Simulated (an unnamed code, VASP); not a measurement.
This is a calculation of P for VASP 6.6.1.

POSCAR

```
P
1.0
    1.6586556482     -5.5012310827      0.0000000000
    1.6586556482      5.5012310827      0.0000000000
    0.0000000000      0.0000000000      4.5737267689
P
4
Direct
    0.9041431300      0.0958568700      0.5888151700
    0.0958568700      0.9041431300      0.4111848300
    0.5958568700      0.4041431300      0.0888151700
    0.4041431300      0.5958568700      0.9111848300
```

The input INCAR.step1:

```
ALGO = Normal
EDIFF = 1E-4
ENCUT = 520
GGA = PE
ISMEAR = -1
LASPH = T
LCHARG = F
LREAL = F
LWAVE = T
NBANDS = 18
NELM = 60
PREC = Accurate
SIGMA = 0.05
```

The input INCAR.step2:

```
ALGO = Normal
EDIFF = 1E-6
ENCUT = 520
ISIF = 2
ISMEAR = -1
ISTART = 1
LASPH = T
LCHARG = F
LMIXTAU = T
LREAL = F
LWAVE = F
METAGGA = R2SCAN
NBANDS = 18
NELM = 60
PREC = Accurate
SIGMA = 0.05
```

File KPOINTS:

```
k-points
0
Gamma
  8 8 6
```

Potentials or basis: VASP PAW PBE potentials, release 64 (P).

Command:

```sh
$ cat potpaw_PBE.64/P/POTCAR > POTCAR
$ cp INCAR.step1 INCAR
$ mpirun -np 1 vasp_std > vasp.out
$ cp INCAR.step2 INCAR
$ mpirun -np 1 vasp_std > vasp.out
```

Set up the same calculation for the unnamed code. Potentials there: unnamed-code PAW.

As run (the cutoff follows the program's own potentials):

input.yaml

```yaml
crystal:
  lattice:
    - [1.6586556482, -5.5012310827, 0.0]
    - [1.6586556482, 5.5012310827, 0.0]
    - [0.0, 0.0, 4.5737267689]
  atoms:
    - { symbol: P, position: [0.90414313, 0.09585687, 0.58881517] }
    - { symbol: P, position: [0.09585687, 0.90414313, 0.41118483] }
    - { symbol: P, position: [0.59585687, 0.40414313, 0.08881517] }
    - { symbol: P, position: [0.40414313, 0.59585687, 0.91118483] }
hamiltonian:
  xc: r2scan
  pseudopotentials: { kind: paw }
kpoints:
  mp_grid: { grid: [8, 8, 6] }
scf:
  occupations: { method: fermi_dirac, width: 0.05 }
output:
  forces: true
  stress: true
  eigenvalues: true
```

Potentials or basis: unnamed-code PAW.

The run is started by

```console
$ dft run input.yaml --threads 2 --pin off --max-ram 5632MiB --backend cpu --events-out ev --progress --plain --runs-dir out
```

Both were run:

|  | VASP | unnamed code | unnamed code less VASP |
| --- | --- | --- | --- |
| gap on the k mesh at the Fermi level (eV) | 0.29 | 0.27 | -0.023 |
| least direct gap on the mesh (eV) | 0.29 | 0.27 | -0.023 |
| pressure (GPa) | -1.5 | -0.9 | +0.60 |
| traceless stress, the component that is largest in VASP (GPa) | -0.45 | -0.41 | +0.041 |
| rms of the force components (eV/Å) | 0.098 | 0.047 | -0.0509 |

VASP's potentials were made for PBE, not for r2SCAN. Atom by atom the forces differ by 0.055 eV/Å (rms over components). With one functional, cell and mesh, what is left measures potentials, basis and numerics.

How long it took:

|  | VASP | unnamed code |
| --- | --- | --- |
| wall time | not given | 8.8 s |
| run on | 1 core | 2 threads |
| processor | AMD EPYC 9R45 (Zen 5) | Arm Neoverse V1 |
| launch command | `mpirun -np 1 vasp_std > vasp.out` | `dft run input.yaml --threads 2 --pin off --max-ram 5632MiB --backend cpu --events-out ev --progress --plain --runs-dir out` |

Each run was timed once on a shared host, so it is rough. A run may also have computed things that aren't shown. The unnamed code was a development build.
